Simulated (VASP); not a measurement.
# B2Pd3Pt (P6/mmm) in VASP: relaxation of cell and atoms with PBE

Aim: the relaxation of cell and atoms of B2Pd3Pt with PBE.

Program: VASP 6.6.1. These are calculated values, not measurements. Logs are shortened: lines on timing, memory, paths and dates and some standing lists are left out, and cuts for length are marked.

## (1) The cell of the first run

The structure is hexagonal, space group P6/mmm (No. 191). Conventional cell: a = 4.153 Å, b = 4.153 Å, c = 5.698 Å, α = 90.00°, β = 90.00°, γ = 120.00°. B (site symmetry -6m2) has 5 Pd at 2.40 to 2.85 Å and 3 B at 2.40 Å within 3.2 Å. Within 3.2 Å of Pd (site symmetry -6m2) lie 3 Pt at 2.40 Å and 3 Pd at 2.40 Å and 2 B at 2.85 Å. Pd (site symmetry 6/mmm) has 6 B at 2.40 Å and 2 Pt at 2.85 Å within 3.2 Å. Pt (site symmetry 6/mmm) has 8 Pd at 2.40 to 2.85 Å within 3.2 Å.

The cell was generated, and may not be a known phase.

## (2) Relaxation of cell and atoms, PBE

INCAR reads:

```
PREC = Accurate ; ENCUT = 500
EDIFF = 1E-7 ; ISMEAR = 0
SIGMA = 0.2 ; LREAL = F
LASPH = T ; NELM = 120
ALGO = Normal ; ISIF = 3
LWAVE = F ; LCHARG = F
GGA = PE ; IBRION = 2
NSW = 36 ; EDIFFG = -0.08
GGA_COMPAT = F ; NELMIN = 4
```

KPOINTS reads:

```
Automatic mesh
0
Gamma
  5 5 3
```

POSCAR reads:

```
B2Pd3Pt
1.0
    4.1533014900      0.0000000000      0.0000000000
   -2.0766507400      3.5968646000      0.0000000000
    0.0000000000      0.0000000000      5.6976613300
B Pd Pt
2 3 1
Direct
    0.3333333300      0.6666666700      0.0000000000
    0.6666666700      0.3333333300      0.0000000000
    0.3333333300      0.6666666700      0.5000000000
    0.6666666700      0.3333333300      0.5000000000
    0.0000000000      0.0000000000      0.0000000000
    0.0000000000      0.0000000000      0.5000000000
```

Potentials or basis: VASP PAW PBE potentials, release 64 (B, Pd, Pt).

Launch:

```console
$ cat potpaw_PBE.64/B/POTCAR potpaw_PBE.64/Pd/POTCAR potpaw_PBE.64/Pt/POTCAR > POTCAR
$ mpirun -np 1 vasp_std > vasp.out
```

OUTCAR:

```text
PREC = Accurate
   ENCUT = 500
   EDIFF = 1E-7
   ISMEAR = 0
   LREAL = F
   LASPH = T
   NELM = 120
   ISIF = 3
   GGA = PE
   IBRION = 2
   NSW = 36
   EDIFFG = -0.08
   NELMIN = 4

 ion  position               nearest neighbor table
   1  0.333  0.667  0.000-   5 2.40   5 2.40   5 2.40
   2  0.667  0.333  0.000-   5 2.40   5 2.40   5 2.40
   3  0.333  0.667  0.500-   6 2.40   4 2.40   4 2.40   6 2.40   6 2.40   4 2.40
   4  0.667  0.333  0.500-   6 2.40   3 2.40   3 2.40   6 2.40   6 2.40   3 2.40
   5  0.000  0.000  0.000-   1 2.40   2 2.40   1 2.40   2 2.40   2 2.40   1 2.40   6 2.85   6 2.85

   6  0.000  0.000  0.500-   3 2.40   4 2.40   3 2.40   4 2.40   4 2.40   3 2.40   5 2.85   5 2.85

  LATTYP: Found a hexagonal cell.
 ALAT       =     4.1533014900
 C/A-ratio  =     1.3718390884

  Lattice vectors:

 A1 = (   4.1533014900,   0.0000000000,   0.0000000000)
 A2 = (  -2.0766507400,   3.5968646000,   0.0000000000)
 A3 = (   0.0000000000,   0.0000000000,   5.6976613300)

Analysis of symmetry for initial positions (statically):
=====================================================================
 Subroutine PRICEL returns:
 Original cell was already a primitive cell.

 Routine SETGRP: Setting up the symmetry group for a
 hexagonal supercell.

 Subroutine GETGRP returns: Found 24 space group operations
 (whereof 24 operations were pure point group operations)
 out of a pool of 24 trial point group operations.

The static configuration has the point symmetry D_6h.

Analysis of symmetry for dynamics (positions and initial velocities):
=====================================================================
 Subroutine PRICEL returns:
 Original cell was already a primitive cell.

 Routine SETGRP: Setting up the symmetry group for a
 hexagonal supercell.

 Subroutine GETGRP returns: Found 24 space group operations
 (whereof 24 operations were pure point group operations)
 out of a pool of 24 trial point group operations.

The dynamic configuration has the point symmetry D_6h.

 Subroutine INISYM returns: Found 24 space group operations
 (whereof 24 operations are pure point group operations),
 and found     1 'primitive' translations

----------------------------------------------------------------------------------------

                                     Primitive cell

  volume of cell :      85.1166

  direct lattice vectors                    reciprocal lattice vectors
[... 69 lines left out ...]
   NGXF,Y,Z  is equivalent  to a cutoff of  24.02, 24.02, 24.51 a.u.
 SYSTEM =  unknown system
   PREC   = accura    normal or accurate (medium, high low for compatibility)
   ISTART =      0    job   : 0-new  1-cont  2-samecut
   ICHARG =      2    charge: 1-file 2-atom 10-const
   ISPIN  =      1    spin polarized calculation?
   LNONCOLLINEAR =      F non collinear calculations
   LSORBIT =      F    spin-orbit coupling
   LASPH  =      T    aspherical Exc in radial PAW
   ENCUT  =  500.0 eV  36.75 Ry    6.06 a.u.   7.57  7.57 10.39*2*pi/ulx,y,z
   NELM   =    120;   NELMIN=  4; NELMDL= -5     # of ELM steps
   EDIFF  = 0.1E-06   stopping-criterion for ELM
   LREAL  =      F    real-space projection
   EDIFFG = -.8E-01   stopping-criterion for IOM
   NSW    =     36    number of steps for IOM
   IBRION =      2    ionic relax: 0-MD 1-quasi-New 2-CG
   NFREE  =      1    steps in history (QN), initial steepest desc. (CG)
   ISIF   =      3    stress and relaxation
   ISYM   =      2    0-nonsym 1-usesym 2-fastsym
   POTIM  = 0.5000    time-step for ionic-motion
   TEBEG  =    0.0;   TEEND  =   0.0 temperature during run
   PSTRESS=    0.0 pullay stress
   NELECT =      46.0000    total number of electrons
   NUPDOWN=      -1.0000    fix difference up-down
   EMIN   =  10.00;   EMAX   =-10.00  energy-range for DOS
   EFERMI =   0.00;   METHOD = LEGACY
   ISMEAR =     0;   SIGMA  =   0.20  broadening in eV -4-tet -1-fermi 0-gaus
   EFERMI_NEDOS =   21; number of points for ismear=-14 and -15
   IALGO  =     38    algorithm
   IMIX   =      4    mixing-type and parameters
     AMIX     =   0.40;   BMIX     =  1.00
     AMIX_MAG =   1.60;   BMIX_MAG =  1.00
  volume/ion in A,a.u.               =      14.19        95.73
  Fermi-wavevector in a.u.,A,eV,Ry     =   1.333489  2.519928 24.193777  1.778192
  Thomas-Fermi vector in A             =   2.462343
   LORBIT       =      0    0 simple, 1 ext, 2 COOP (PROOUT), +10 PAW based schemes
   GGA     = PE    functional components
   LHFCALC =     F    Hartree Fock is set to
   AEXX    =    0.0000 exact exchange contribution
   IVDW    =     0    specifies the selected vdW correction
   LEPSILON=     F    determine dielectric tensor
   LRPA    =     F    only Hartree local field effects (RPA)
 conjugate gradient relaxation of ions
 non-spin polarized calculation
 Gauss-broadening in eV      SIGMA  =   0.20
  energy-cutoff  :      500.00
  volume of cell :       85.12
 maximum number of plane-waves:      2175
 NGX is ok and might be reduce to    30

--------------------------------------- Ionic step        1  -------------------------------------------

 number of electron      45.9999988 magnetization

 Free energy of the ion-electron system (eV)
  ---------------------------------------------------
  ext. energy  EPLUGINS =         0.00000000
  ---------------------------------------------------
  free energy    TOTEN  =       -27.87041213 eV

  energy without entropy =      -27.79584163  energy(sigma->0) =      -27.83312688

------------------------ aborting loop because EDIFF is reached ----------------------------------------

  FORCE on cell =-STRESS in cart. coord.  units (eV):
  Direction    XX          YY          ZZ          XY          YZ          ZX
  --------------------------------------------------------------------------------------
  -------------------------------------------------------------------------------------
  Total       19.0659458     19.0659458     -7.5928284      0.0000000      0.0000000      0.0000000
  in kB      358.8845454    358.8845454   -142.9222983      0.0000005      0.0000000      0.0000000
  external PRESSURE =     191.6155975 kB  Pullay stress =       0.0000000 kB
[... 187 lines left out ...]
--------------------------------------- Ionic step        6  -------------------------------------------

 number of electron      46.0000000 magnetization

 Free energy of the ion-electron system (eV)
  ---------------------------------------------------
  ext. energy  EPLUGINS =         0.00000000
  ---------------------------------------------------
  free energy    TOTEN  =       -29.72641608 eV

  energy without entropy =      -29.62272663  energy(sigma->0) =      -29.67457135

 E-fermi :   7.8292     XC(G=0): -12.1665

 val. band max:        7.8011725941   @ k =   0.2000   0.2000   0.0000
 cond. band min:       7.8389396875   @ k =   0.2000   0.2000   0.0000
 fundamental gap:      0.0377670934
 Fermi energy:         7.8292050001

 k-point     1 :       0.0000    0.0000    0.0000
  band No.  band energies     occupation
      1      -1.6603      2.00000
      2       1.2382      2.00000
      3       2.5653      2.00000
      4       3.4540      2.00000
      5       3.4540      2.00000
      6       3.4633      2.00000
[... 322 lines left out ...]
  FREE ENERGIE OF THE ION-ELECTRON SYSTEM (eV)
  ---------------------------------------------------
  free  energy   TOTEN  =       -29.7264160790 eV

  energy  without entropy=      -29.6227266299  energy(sigma->0) =      -29.67457135

 reached required accuracy - stopping structural energy minimisation
```

OSZICAR:

```text
N       E                     dE             d eps       ncg     rms          rms(c)
DAV:   1     0.275379440036E+03    0.27538E+03   -0.22480E+04   540   0.156E+03
DAV:   2    -0.150257993455E+02   -0.29041E+03   -0.27801E+03   573   0.334E+02
DAV:   3    -0.291217104843E+02   -0.14096E+02   -0.13376E+02   719   0.634E+01
[... 84 lines left out ...]
DAV:   9    -0.297264157067E+02    0.31011E-04   -0.16678E-04   637   0.150E-01    0.104E-02
DAV:  10    -0.297264163068E+02   -0.60004E-06   -0.89034E-06   585   0.223E-02    0.318E-03
DAV:  11    -0.297264162055E+02    0.10126E-06   -0.59137E-07   565   0.644E-03    0.104E-03
DAV:  12    -0.297264160926E+02    0.11287E-06   -0.49505E-08   294   0.166E-03    0.304E-04
DAV:  13    -0.297264160790E+02    0.13604E-07   -0.85164E-09   285   0.858E-04
   6 F= -.29726416E+02 E0= -.29674571E+02  d E =-.654441E+00
```

CONTCAR:

```text
B2Pd3Pt
   1.00000000000000
     4.4591979474012806    0.0000000004108839    0.0000000000000000
    -2.2295989679765476    3.8617787028499264    0.0000000000000000
     0.0000000000000000   -0.0000000000000000    4.9673367614170152
  B               Pd              Pt
     2     3     1
Direct
     0.3333333300000021    0.6666666699999979    0.0000000000000000
     0.6666666699999979    0.3333333300000021    0.0000000000000000
     0.3333333300000021    0.6666666699999979    0.5000000000000000
     0.6666666699999979    0.3333333300000021    0.5000000000000000
     0.0000000000000000    0.0000000000000000    0.0000000000000000
     0.0000000000000000    0.0000000000000000    0.5000000000000000

  0.00000000E+00  0.00000000E+00  0.00000000E+00
  0.00000000E+00  0.00000000E+00  0.00000000E+00
  0.00000000E+00  0.00000000E+00  0.00000000E+00
  0.00000000E+00  0.00000000E+00  0.00000000E+00
  0.00000000E+00  0.00000000E+00  0.00000000E+00
  0.00000000E+00  0.00000000E+00  0.00000000E+00
```

Wall time 3 min (1 thread of Intel Xeon (Emerald Rapids), shared host); peak memory 0.21 GiB.

What came out:

| Item | Value |
| --- | --- |
| Free energy | -29.7264 eV |
| Relaxed volume | 14.26 Å³/atom |
| Relaxed cell | a = 4.459 Å, b = 4.459 Å, c = 4.967 Å, α = 90.00°, β = 90.00°, γ = 120.00° |
| Space group after relaxing (to 0.1 Å) | P6/mmm (No. 191) |
| Energy gained by relaxing | 309.3 meV/atom |
| Ionic steps | 6 |
| Pressure after relaxing | 0.1 GPa |
| Band gap on the k mesh | zero (bands 23 and 24 overlap by 0.67 eV) |

The path:
| step | energy change (eV) | largest force (eV/Å) | pressure (GPa) | volume (Å³) |
| --- | --- | --- | --- | --- |
| 1 | 0.0000 | 0.0000 | 19.16 | 85.12 |
| 2 | -0.2184 | 0.0000 | -20.11 | 106.30 |
| 3 | -1.1993 | 0.0000 | -8.82 | 94.80 |
| 4 | -1.2016 | 0.0000 | -8.07 | 94.39 |
| 5 | -1.7908 | 0.0000 | -3.17 | 87.77 |
| 6 | -1.8560 | 0.0000 | 0.14 | 85.54 |

Final structure:
```
B Pd Pt
1.0
     4.45920    0.00000    0.00000
    -2.22960    3.86178    0.00000
     0.00000    0.00000    4.96734
B Pd Pt
2 3 1
Direct
  0.33333 0.66667 0.00000
  0.66667 0.33333 0.00000
  0.33333 0.66667 0.50000
  0.66667 0.33333 0.50000
  0.00000 0.00000 0.00000
  0.00000 0.00000 0.50000
```

Caveat: the k points lie up to 0.42 Å⁻¹ apart in the final cell, too coarse for converged energies and pressures of a metal; spin-orbit coupling is left out, which moves the levels of the heavy elements.

The gap in the log of VASP goes by the Fermi energy; the results here count the filled bands.